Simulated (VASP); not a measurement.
Crystal: Mg2NiSe3.

```
CELL_PARAMETERS angstrom
3.70143 -0.01201 0.03400
-1.86112 3.27834 -0.02170
0.16535 -0.02638 18.66661
ATOMIC_POSITIONS crystal
Mg 0.33033 0.68647 0.33903
Mg 0.32537 0.64923 0.84223
Mg 0.68893 0.34593 0.15503
Mg 0.68854 0.34107 0.66330
Ni 0.99995 0.03294 0.00373
Ni 0.97344 0.00203 0.49932
Se 0.01761 0.02686 0.24567
Se 0.96134 0.92866 0.74364
Se 0.35687 0.65801 0.07673
Se 0.33504 0.65238 0.57570
Se 0.67633 0.31373 0.43157
Se 0.64626 0.36268 0.92407
```

```yaml
Program: VASP 6.6.1
Task: relaxation of cell and atoms
Functional: PBE
Potentials_or_basis: VASP PAW PBE potentials, release 64 (Mg, Ni, Se)
Cutoff: 600 eV
k_mesh: 6 × 6 × 2
Occupations: gaussian, width 0.2 eV
Spin: collinear spin
Starting_moments: "[0.0, 0.0, 0.0, 0.0, 1.35, 1.35, 0.0, 0.0, 0.19, 0.19, 0.19, 0.19] μB"
```

At the start: pressure 3.2 GPa; volume 18.84 Å³/atom.

Where does the relaxation end?

Over 21 steps the energy falls by 53.7 meV/atom and the volume is 19.31 Å³/atom (+2.5 %); space group P1 (No. 1, to 0.1 Å) before, P-3m1 (No. 164, to 0.1 Å); moment 3.48 μB per cell.

The path:
```
step  energy change (eV)  largest force (eV/Å)  pressure (GPa)  volume (Å³)
   1              0.0000                1.4089            3.21       226.07
   2             -0.4024                0.6268           -1.19       238.61
   3             -0.4155                0.5029           -2.02       241.51
   4             -0.5505                0.3379           -0.73       235.69
   5             -0.5824                0.2382            0.47       231.23
   6             -0.6051                0.1838            0.15       232.09
   7             -0.6174                0.1656           -0.30       233.50
   8             -0.6277                0.1185            0.10       231.97
   9             -0.6290                0.1200            0.34       231.17
  10             -0.6356                0.0900           -0.10       232.62
  11             -0.6358                0.0838           -0.20       232.97
  12             -0.6399                0.0582            0.01       232.19
  13             -0.6404                0.0485            0.12       231.81
  14             -0.6418                0.0437           -0.10       232.51
  15             -0.6418                0.0450           -0.14       232.59
  16             -0.6426                0.0431            0.05       232.02
  17             -0.6426                0.0430            0.06       231.97
  18             -0.6434                0.0300            0.04       232.16
  19             -0.6436                0.0293           -0.07       232.40
  20             -0.6441                0.0260            0.02       232.05
  21             -0.6440                0.0237            0.16       231.68
```

Final structure:
```
CELL_PARAMETERS angstrom
3.79883 0.00125 0.00178
-1.89886 3.29460 -0.00088
0.01464 -0.00082 18.50813
ATOMIC_POSITIONS crystal
Mg 0.33495 0.66823 0.33655
Mg 0.33287 0.66549 0.83657
Mg 0.66790 0.33634 0.16335
Mg 0.66479 0.33138 0.66312
Ni 0.00026 0.00246 0.99994
Ni 0.99934 0.99703 0.50010
Se 0.00243 0.00294 0.24995
Se 0.99823 0.99721 0.74985
Se 0.33351 0.67041 0.07384
Se 0.33061 0.66506 0.57366
Se 0.66770 0.33068 0.42649
Se 0.66741 0.33276 0.92657
```

Run time: the PBE cell relaxation behind this (12 atoms in its input) took 51 min of wall time on 4 MPI ranks of Intel Xeon 6975P-C (Granite Rapids). Launch command: `mpirun -np 4 vasp_std > vasp.out`. The host was shared, so the time is rough.
